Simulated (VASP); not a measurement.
Here is a VASP 6.6.1 calculation.

Contents of INCAR:

```
ALGO = Normal ; DIPOL = 0.5 0.5 0.499
EDIFF = 1E-6 ; ENCUT = 400
GGA = PS ; GGA_COMPAT = F
IDIPOL = 3 ; ISIF = 2
ISMEAR = 0 ; IVDW = 12
LASPH = T ; LCHARG = F
LDIPOL = T ; LREAL = F
LWAVE = F ; NBANDS = 34
NELM = 120 ; NELMDL = -8
PREC = Accurate ; SIGMA = 0.04
```

Contents of KPOINTS:

```
k-points
0
Gamma
  12 12 1
```

File POSCAR:

```
TaWSeS3
1.0
    3.2742289473      0.0000000000      0.0000000000
   -1.6371144736      2.8355654461      0.0000000000
    0.0000000000      0.0000000000     24.5200000000
S Ta W Se
3 1 1 1
Direct
    0.6666666667      0.3333333333      0.3190976694
    0.6666666667      0.3333333333      0.4464119085
    0.0000000000      0.0000000000      0.5510867541
    0.3333333333      0.6666666667      0.3830768074
    0.3333333333      0.6666666667      0.6120299684
    0.0000000000      0.0000000000      0.6805481156
```

Potentials or basis: VASP PAW PBE potentials, release 64 (S, Ta_pv, W_sv, Se).

Run with:

```sh
$ cat potpaw_PBE.64/S/POTCAR potpaw_PBE.64/Ta_pv/POTCAR potpaw_PBE.64/W_sv/POTCAR potpaw_PBE.64/Se/POTCAR > POTCAR
$ mpirun -np 1 vasp_std > vasp.out
```

Problem. Predict the dispersion energy per atom.

Solution. -0.331 eV.

Problem. Estimate the largest force.

Solution. 0.058 eV/Å.

Forces in eV/Å, atoms in the order of the input:
```
S    0.000  0.000 -0.023
S    0.000  0.000  0.020
S    0.000  0.000 -0.020
Ta   0.000  0.000 -0.004
W    0.000  0.000 -0.031
Se   0.000  0.000  0.058
```

Caveat: the PAW data sets were made with another functional, which shifts forces and pressure a little; an odd number of electrons without spin polarisation forces a metal; a magnetic or distorted state may lie lower.

The PBEsol+D3(BJ) single point behind this (6 atoms in its input) took 6.9 min of wall time on one MPI rank of Intel Xeon 8481C. The host was shared, so the time is rough.
